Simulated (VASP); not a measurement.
Runs of VASP 6.6.1 on Cd3TeO2. The structure is that of space group P6/mmm (No. 191), or close to it. The cells are those of the table. The cell was generated, and may not be a known phase.

```tsv
task	cell	k mesh	cutoff (eV)	gap on the mesh (eV)	pressure (GPa)	relaxed volume (Å³/atom)
relaxation of cell and atoms	relaxed from a = 6.326, b = 6.326, c = 3.190 Å, angles 90.0, 90.0, 120.0°, 6 atoms	6 × 6 × 12	600	none	0.0	18.48
single point	a = 6.366, b = 6.366, c = 3.142 Å, angles 90.0, 90.0, 120.0°, 6 atoms	6 × 6 × 12	520	none	0.5	-
single point	a = 6.339, b = 6.339, c = 3.464 Å, angles 90.0, 90.0, 120.0°, 6 atoms	3 × 3 × 6	520	none	(b)	-
relaxation of cell and atoms	relaxed from a = 6.339, b = 6.339, c = 3.464 Å, angles 90.0, 90.0, 120.0°, 6 atoms	3 × 3 × 6	600	none	0.2	18.44
single point	a = 6.326, b = 6.326, c = 3.190 Å, angles 90.0, 90.0, 120.0°, 6 atoms	3 × 3 × 6	520	none	(a)	-
```

Alike in all rows: level PBE; potentials or basis VASP PAW PBE potentials, release 64 (Cd, Te, O); no spin polarisation; smearing gaussian 0.1 eV.

Question: Fill in the values left out.

Answer: (a) 0.3; (b) -6.7.

Caveats: some runs use coarse meshes; semilocal functionals underestimate gaps, and a narrow one can read as zero; spin-orbit coupling is left out, which moves the levels of the heavy elements.

A k mesh can miss the band edges, and the runs leave out spin-orbit coupling on Cd, Te.

A gap of «none» marks levels without a gap at the run's occupations.

Wall-clock times with 6 atoms in the input: PBE single point (3 runs), 56 s to 3.2 min each; PBE cell relaxation (2 runs), 7 to 16 min each. They ran on one MPI rank of Intel Xeon Platinum 8259CL (Skylake/Cascade Lake). Launch command: `mpirun -np 1 vasp_std > vasp.out`. The times give a sense of scale, and aren't a controlled comparison. The hosts were shared, so the times are rough.
